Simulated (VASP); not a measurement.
# P (Imma) in VASP: notebook, part 2 of 2

VASP 6.6.1.

## Step 3: Single point, r2SCAN (strain -0.040 along x and y, +0.040 along z)

Input file POSCAR:

```
P
1.0
   -1.6238496414      2.4145584358      1.9333019012
    1.6238496414     -2.4145584358      1.9333019012
    1.6238496414      2.4145584358     -1.9333019012
P
2
Direct
    0.8033091100      0.0533091100      0.7500000000
    0.1966908900      0.9466908900      0.2500000000
```

Input file INCAR.step1:

```
  PREC = Accurate
  ENCUT = 520
  ISMEAR = 0
  SIGMA = 0.15
  LREAL = F
  LASPH = T
  NELM = 100
  NBANDS = 12
  GGA = PE
  ALGO = Normal
  EDIFF = 1E-4
  LWAVE = T
  LCHARG = F
```

Input file INCAR.step2:

```
  PREC = Accurate
  ENCUT = 520
  EDIFF = 1E-7
  ISMEAR = 0
  SIGMA = 0.15
  LREAL = F
  LASPH = T
  NELM = 100
  ALGO = Normal
  ISIF = 2
  LWAVE = F
  LCHARG = F
  METAGGA = R2SCAN
  LMIXTAU = T
  NBANDS = 12
  ISTART = 1
```

Input file KPOINTS:

```
Automatic mesh
0
Gamma
  18 18 18
```

Potentials or basis: VASP PAW PBE potentials, release 64 (P).

Started as:

```sh
> cat potpaw_PBE.64/P/POTCAR > POTCAR
> cp INCAR.step1 INCAR
> mpirun -np 1 vasp_std > vasp.out
> cp INCAR.step2 INCAR
> mpirun -np 1 vasp_std > vasp.out
```

Wall time 17 min (1 thread of Intel Xeon 6975P-C (Granite Rapids), shared host); peak memory 0.34 GiB.

The run converged. Its results:

```yaml
Free_energy: -17.6542 eV
Pressure: 6.7 GPa
Largest_force: 0.008 eV/Å
Band_gap_on_the_k_mesh: zero (bands 5 and 6 overlap by 0.96 eV)
```

Forces on the atoms (eV/Å):
```
P    0.000  0.000  0.008
P    0.000  0.000 -0.008
```

Stress tensor (GPa, compression positive):
```
 9.18  0.00  0.00
 0.00 12.34  0.00
 0.00  0.00 -1.53
```

Levels at points of the mesh, in eV from the Fermi level:
```tsv
k point	band 1	band 2	band 3	band 4	band 5	band 6	band 7	band 8	band 9	band 10
(0.00, 0.00, 0.00)	-17.73	-3.77	-3.17	-3.07	-2.30	1.34	3.26	3.93	5.97	7.46
(0.50, 0.00, 0.00)	-15.12	-12.15	-3.08	-1.99	-1.58	1.20	1.27	2.41	7.95	9.78
(0.00, 0.50, 0.00)	-13.48	-10.82	-6.52	-5.93	-5.68	0.43	6.17	8.34	8.86	10.14
(0.50, 0.50, 0.00)	-13.05	-13.05	-4.26	-4.26	-0.39	-0.39	0.52	0.52	10.85	10.85
(0.50, 0.50, 0.50)	-13.64	-9.27	-9.12	-6.30	-5.01	0.52	7.10	9.63	10.02	10.40
```

Caveat: the cell differs from its parent crystal (strain -0.040 along x and y, +0.040 along z); the stress differs along the axes, from -2 to 12 GPa; the PAW data sets were made with another functional, which shifts forces and pressure a little.

## Step 4: Single point, r2SCAN (strain +0.000 along x and y, -0.040 along z)

Input file POSCAR:

```
P
1.0
   -1.6915100431      2.5151650373      1.7845863704
    1.6915100431     -2.5151650373      1.7845863704
    1.6915100431      2.5151650373     -1.7845863704
P
2
Direct
    0.8033091100      0.0533091100      0.7500000000
    0.1966908900      0.9466908900      0.2500000000
```

Input file INCAR.step1:

```
  PREC = Accurate
  ENCUT = 520
  ISMEAR = 0
  SIGMA = 0.15
  LREAL = False
  LASPH = True
  NELM = 80
  NBANDS = 12
  GGA = PE
  ALGO = Normal
  EDIFF = 1E-4
  LWAVE = True
  LCHARG = False
```

Input file INCAR.step2:

```
  PREC = Accurate
  ENCUT = 520
  EDIFF = 1E-6
  ISMEAR = 0
  SIGMA = 0.15
  LREAL = False
  LASPH = True
  NELM = 80
  ALGO = Normal
  ISIF = 2
  LWAVE = False
  LCHARG = False
  METAGGA = R2SCAN
  LMIXTAU = True
  NBANDS = 12
  ISTART = 1
```

KPOINTS is that of step 3.

Potentials or basis: VASP PAW PBE potentials, release 64 (P).

Started as:

```sh
> cat potpaw_PBE.64/P/POTCAR > POTCAR
> cp INCAR.step1 INCAR
> mpirun -np 1 vasp_std > vasp.out
> cp INCAR.step2 INCAR
> mpirun -np 1 vasp_std > vasp.out
```

OUTCAR:

```text
PREC = Accurate
   ENCUT = 520
   EDIFF = 1E-6
   ISMEAR = 0
   LREAL = False
   LASPH = True
   NELM = 80
   ISIF = 2
   METAGGA = R2SCAN
   ISTART = 1

 ion  position               nearest neighbor table
   1  0.803  0.053  0.750-   2 2.20   2 2.20   2 2.54   2 2.54   2 2.75   2 2.75
   2  0.197  0.947  0.250-   1 2.20   1 2.20   1 2.54   1 2.54   1 2.75   1 2.75

  LATTYP: Found a body centered orthorhombic cell.
 ALAT       =     3.3830200862
 B/A-ratio  =     1.0550255836
 C/A-ratio  =     1.4869347348

[... 553 lines left out ...]

  FORCE on cell =-STRESS in cart. coord.  units (eV):
  Direction    XX          YY          ZZ          XY          YZ          ZX
  --------------------------------------------------------------------------------------
  -------------------------------------------------------------------------------------
  Total        1.0737786     -0.0021044      1.8642241      0.0000000      0.0000000      0.0000000
  in kB       56.6482763     -0.1110186     98.3490288      0.0000000      0.0000000      0.0000000
  external PRESSURE =      51.6287622 kB  Pullay stress =       0.0000000 kB

 VOLUME and BASIS-vectors are now :
 -----------------------------------------------------------------------------
  energy-cutoff  :      520.00
  volume of cell :       30.37
      direct lattice vectors                 reciprocal lattice vectors
    -1.691510043  2.515165037  1.784586370     0.000000000  0.198794112  0.280176969
     1.691510043 -2.515165037  1.784586370     0.295593870  0.000000000  0.280176969
     1.691510043  2.515165037 -1.784586370     0.295593870  0.198794112  0.000000000

 POSITION                                       TOTAL-FORCE (eV/Angst)
 -----------------------------------------------------------------------------------
      0.00000      3.77275      0.19027         0.000000      0.000000     -0.621427
      1.69151     -1.25758      1.59432        -0.000000     -0.000000      0.621427
 -----------------------------------------------------------------------------------
    total drift:                                0.000000     -0.000000     -0.000000

  FREE ENERGIE OF THE ION-ELECTRON SYSTEM (eV)
  ---------------------------------------------------
  free  energy   TOTEN  =       -17.7115309088 eV

  energy  without entropy=      -17.7095330700  energy(sigma->0) =      -17.71053199
```

OSZICAR.step1:

```text
N       E                     dE             d eps       ncg     rms          rms(c)
DAV:   1     0.185836196119E+02    0.18584E+02   -0.44884E+03 20792   0.721E+02
DAV:   2    -0.959349806887E+01   -0.28177E+02   -0.26890E+02 27436   0.113E+02
DAV:   3    -0.106018211467E+02   -0.10083E+01   -0.99741E+00 26980   0.196E+01
DAV:   4    -0.106081939099E+02   -0.63728E-02   -0.63695E-02 24544   0.183E+00
DAV:   5    -0.106082412636E+02   -0.47354E-04   -0.47353E-04 27120   0.153E-01    0.746E+00
DAV:   6    -0.105836485185E+02    0.24593E-01   -0.11866E-02 24264   0.646E-01    0.443E+00
DAV:   7    -0.105732772795E+02    0.10371E-01   -0.21985E-02 24676   0.940E-01    0.121E-01
DAV:   8    -0.105733320719E+02   -0.54792E-04   -0.27020E-03 23780   0.353E-01    0.865E-02
DAV:   9    -0.105733579593E+02   -0.25887E-04   -0.11595E-04 20124   0.750E-02
   1 F= -.10573358E+02 E0= -.10572157E+02  d E =-.240100E-02
```

It took 16 min on 1 thread of Intel Xeon 6975P-C (Granite Rapids), shared host; peak memory 0.35 GiB.

Results:

```
Free energy            : -17.7115 eV
Pressure               : 5.2 GPa
Largest force          : 0.621 eV/Å
Band gap on the k mesh : zero (bands 5 and 6 overlap by 1.46 eV)
```

Forces in eV/Å, atoms in the order of the input:
```
P    0.000  0.000 -0.621
P    0.000  0.000  0.621
```

Levels at points of the mesh, in eV from the Fermi level:
```
           k point  band 1  band 2  band 3  band 4  band 5  band 6  band 7  band 8  band 9  band 10
(0.00, 0.00, 0.00)  -17.64   -3.57   -3.25   -2.47   -2.14    1.63    2.42    5.00    5.14     6.82
(0.50, 0.00, 0.00)  -14.80  -11.84   -3.81   -2.09   -1.74    0.55    0.62    2.17   10.40    10.62
(0.00, 0.50, 0.00)  -13.18  -10.90   -6.97   -6.14   -5.54    0.38    7.58    8.30    9.65    10.57
(0.50, 0.50, 0.00)  -13.29  -13.29   -3.51   -3.51   -0.22   -0.22    0.86    0.86   11.28    11.28
(0.50, 0.50, 0.50)  -14.06   -9.16   -7.82   -5.91   -5.48    0.05    7.59    9.33    9.57     9.62
```

Caveat: the cell differs from its parent crystal (strain +0.000 along x and y, -0.040 along z); the stress differs along the axes, from -0 to 10 GPa; the PAW data sets were made with another functional, which shifts forces and pressure a little.

## Step 5: Single point, r2SCAN (strain +0.040 along x and y, -0.080 along z)

Input file POSCAR:

```
P
1.0
   -1.7591704448      2.6157716388      1.7102286049
    1.7591704448     -2.6157716388      1.7102286049
    1.7591704448      2.6157716388     -1.7102286049
P
2
Direct
    0.8033091100      0.0533091100      0.7500000000
    0.1966908900      0.9466908900      0.2500000000
```

Input file INCAR.step1:

```
SYSTEM = P
PREC = Accurate
ENCUT = 520
ISMEAR = 0
SIGMA = 0.15
LREAL = .FALSE.
LASPH = .TRUE.
NELM = 80
NBANDS = 12
GGA = PE
ALGO = Normal
EDIFF = 1E-4
LWAVE = .TRUE.
LCHARG = .FALSE.
```

Input file INCAR.step2:

```
SYSTEM = P
PREC = Accurate
ENCUT = 520
EDIFF = 1E-7
ISMEAR = 0
SIGMA = 0.15
LREAL = .FALSE.
LASPH = .TRUE.
NELM = 80
ALGO = Normal
ISIF = 2
LWAVE = .FALSE.
LCHARG = .FALSE.
METAGGA = R2SCAN
LMIXTAU = .TRUE.
NBANDS = 12
ISTART = 1
```

Input file KPOINTS:

```
regular mesh
0
G
  18 18 18
  0 0 0
```

Started as:

```sh
> cat potpaw_PBE.64/P/POTCAR > POTCAR
> cp INCAR.step1 INCAR
> mpirun -np 1 vasp_std > vasp.out
> cp INCAR.step2 INCAR
> mpirun -np 1 vasp_std > vasp.out
```

It took 19 min on 1 thread of Intel Xeon 6975P-C (Granite Rapids), shared host; peak memory 0.35 GiB.

The run converged. Its results:

```
Free energy            : -17.5786 eV
Pressure               : 0.7 GPa
Largest force          : 0.691 eV/Å
Band gap on the k mesh : zero (bands 5 and 6 overlap by 1.38 eV)
```

Forces on the atoms (eV/Å):
```
P    0.000  0.000 -0.691
P    0.000  0.000  0.691
```

Stress tensor (GPa, compression positive):
```
 -2.01   0.00   0.00
  0.00 -10.76   0.00
  0.00   0.00  15.00
```

Levels at points of the mesh, in eV from the Fermi level:
```
           k point  band 3  band 4  band 5  band 6  band 7  band 8
(0.00, 0.00, 0.00)   -2.42   -2.38   -1.28    1.74    2.45    5.03
(0.50, 0.00, 0.00)   -3.79   -1.97   -1.31    0.21    0.56    1.98
(0.00, 0.50, 0.00)   -6.84   -5.97   -4.79    0.86    6.81    8.97
(0.50, 0.50, 0.00)   -2.71   -2.71   -0.16   -0.16    1.98    1.98
(0.50, 0.50, 0.50)   -6.96   -6.01   -4.28    0.51    8.05    8.89
```

Caveat: the cell differs from its parent crystal (strain +0.040 along x and y, -0.080 along z); the stress differs along the axes, from -11 to 15 GPa; the PAW data sets were made with another functional, which shifts forces and pressure a little.

## Step 6: Summary

| cell | gap on the mesh (eV) | pressure (GPa) | largest force (eV/Å) |
| --- | --- | --- | --- |
| a = 3.453 Å, angles 123.9, 91.3, 114.9°, 2 atoms | none | 11.4 | 0.55 |
| a = 3.494 Å, angles 124.6, 92.6, 112.8°, 2 atoms | none | 6.7 | 0.01 |
| a = 3.517 Å, angles 122.5, 88.7, 119.0°, 2 atoms | none | 5.2 | 0.62 |
| a = 3.586 Å, angles 121.3, 86.3, 123.0°, 2 atoms | none | 0.7 | 0.69 |

Alike in all rows: task single point; level r2SCAN; potentials or basis VASP PAW PBE potentials, release 64 (P); no spin polarisation; k mesh 18 × 18 × 18; cutoff (eV) 520; smearing gaussian 0.15 eV.

Caveats: the PAW data sets were made with another functional, which shifts forces and pressure a little; the stress differs along the axes, from 6 to 15 GPa (at least some runs); the stress differs along the axes, from -2 to 12 GPa (at least some runs); the stress differs along the axes, from -0 to 10 GPa (at least some runs); the stress differs along the axes, from -11 to 15 GPa (at least some runs).

Absolute energies hang on the potentials; compare differences alone.
